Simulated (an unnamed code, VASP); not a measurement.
GaAs: VASP beside the unnamed code

Contents of INCAR:

```
  PREC = Accurate
  ENCUT = 520
  EDIFF = 1E-8
  ISMEAR = -1
  SIGMA = 0.05
  LREAL = False
  LASPH = True
  NELM = 60
  ALGO = Normal
  ISIF = 2
  LWAVE = False
  LCHARG = False
  GGA = CA
  LEFG = True
  NBANDS = 16
```

File KPOINTS:

```
regular mesh
0
Gamma
  11 11 11
```

Contents of POSCAR:

```
GaAs
1.0
    0.0000000000      2.8268500000      2.8833870000
    2.8268500000      0.0000000000      2.8833870000
    2.8268500000      2.8268500000      0.0000000000
Ga As
1 1
Direct
    0.0000000000      0.0000000000      0.0000000000
    0.7500000000      0.7500000000      0.7500000000
```

Input for the unnamed code:

```yaml
crystal:
  lattice:
    - [0.0, 2.82685, 2.883387]
    - [2.82685, 0.0, 2.883387]
    - [2.82685, 2.82685, 0.0]
  atoms:
    - { symbol: Ga, position: [0.0, 0.0, 0.0] }
    - { symbol: As, position: [0.75, 0.75, 0.75] }
kpoints:
  mp_grid: { grid: [11, 11, 11] }
scf:
  occupations: { method: fermi_dirac, width: 0.05 }
hamiltonian:
  xc: lda
  pseudopotentials: { kind: all_electron, datasets: crystal }
output:
  forces: true
  stress: true
  eigenvalues: true
  efg: { contact_densities: true }
```

Change from the starting cell: zz strain of +2 %, crystal datasets.

Alike in both runs: task electric field gradients; functional LDA; k mesh 11 × 11 × 11; occupations fermi-dirac, width 0.05 eV; no spin polarisation.

```csv
,VASP,unnamed code
version,VASP 6.6.1,unnamed code
potentials or method,"VASP PAW LDA potentials, release 64 (Ga_d, As), cutoff 520 eV","all-electron PAW with datasets made for the crystal, scalar-relativistic"
```

```csv
,VASP,unnamed code,unnamed code less VASP
pressure (GPa),-2.8,-3.1,-0.22
"traceless stress, the component that is largest in VASP (GPa)",-0.85,-0.85,-0.002
size of Vzz on the site where it differs most (V/Å²),3.2,3.6,+0.39
```

LDA's correlation is that of Perdew and Zunger in VASP and of Perdew and Wang (1992) in the unnamed code. The unnamed code ran all-electron here, and VASP with PAW potentials.

Run times:

- unnamed code: 10 s of wall time on 1 thread of an Intel Xeon 6975P-C (Granite Rapids), started by `dft run input.yaml --threads 1 --pin off --max-ram 3072MiB --backend cpu --events-out ev --progress --plain --runs-dir out`.

Each run was timed once on a host shared with other jobs, which can slow it. A run may also have computed things that aren't shown. The unnamed code was a development build.
